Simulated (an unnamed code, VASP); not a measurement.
## Two plane-wave programs on Sr

Contents of INCAR:

```
PREC = Accurate
ENCUT = 520
EDIFF = 1E-6
ISMEAR = 0
SIGMA = 0.03
LREAL = False
LASPH = True
NELM = 60
ALGO = Fast
ISIF = 2
LWAVE = False
LCHARG = False
GGA = PS
NBANDS = 11
```

The input KPOINTS:

```
regular mesh
0
Gamma
  10 10 10
```

File POSCAR:

```
Sr
1.0
    0.0000000000      2.9662912500      3.0423500000
    3.1184087500      0.0000000000      3.0423500000
    3.1184087500      2.9662912500      0.0000000000
Sr
1
Direct
    0.0000000000      0.0000000000      0.0000000000
```

Input for the unnamed code:

```yaml
crystal:
  lattice:
    - [0.0, 2.96629125, 3.04235]
    - [3.11840875, 0.0, 3.04235]
    - [3.11840875, 2.96629125, 0.0]
  atoms:
    - { symbol: Sr, position: [0.0, 0.0, 0.0] }
basis:
  ecutwfc: 420
kpoints:
  mp_grid: { grid: [10, 10, 10] }
hamiltonian:
  xc: pbesol
scf:
  occupations: { method: gaussian, width: 0.03 }
output:
  forces: true
  stress: true
  eigenvalues: true
```

Change from the starting cell: strain +0.0250 x Voigt [1, -1, 0, 0, 0, 0], atoms carried along.

Alike in both runs: task single point; functional PBEsol; k mesh 10 × 10 × 10; occupations gaussian, width 0.03 eV; no spin polarisation.

|  | VASP | unnamed code |
| --- | --- | --- |
| version | VASP 6.6.1 | unnamed code |
| potentials or method | VASP PAW PBE potentials, release 64 (Sr_sv) | scalar-relativistic, plane waves, PAW |
| plane-wave cutoff (eV) | 520 | 420 |
| valence electrons in the cell | 10 | 10 |

```tsv
	VASP	unnamed code	unnamed code less VASP
gap on the k mesh at the Fermi level (eV)	none	none	-
pressure (GPa)	-0.9	-0.9	0.00
traceless stress, the component that is largest in VASP (GPa)	-0.08	-0.08	0.000
```

VASP's potentials were made for PBE, not for PBEsol. A gap of «none» marks a metal or a gap that the smearing closes.

Cost of the runs:

- unnamed code: 3.9 s of wall time on 1 thread of an Arm Neoverse V1, started by `dft run input.yaml --threads 1 --pin off --max-ram 2560MiB --backend cpu --events-out ev --progress --plain --runs-dir out`.

Each time is that of a single run on a shared host, so it is rough. A time includes anything else that the run computed. The unnamed code was a development build.
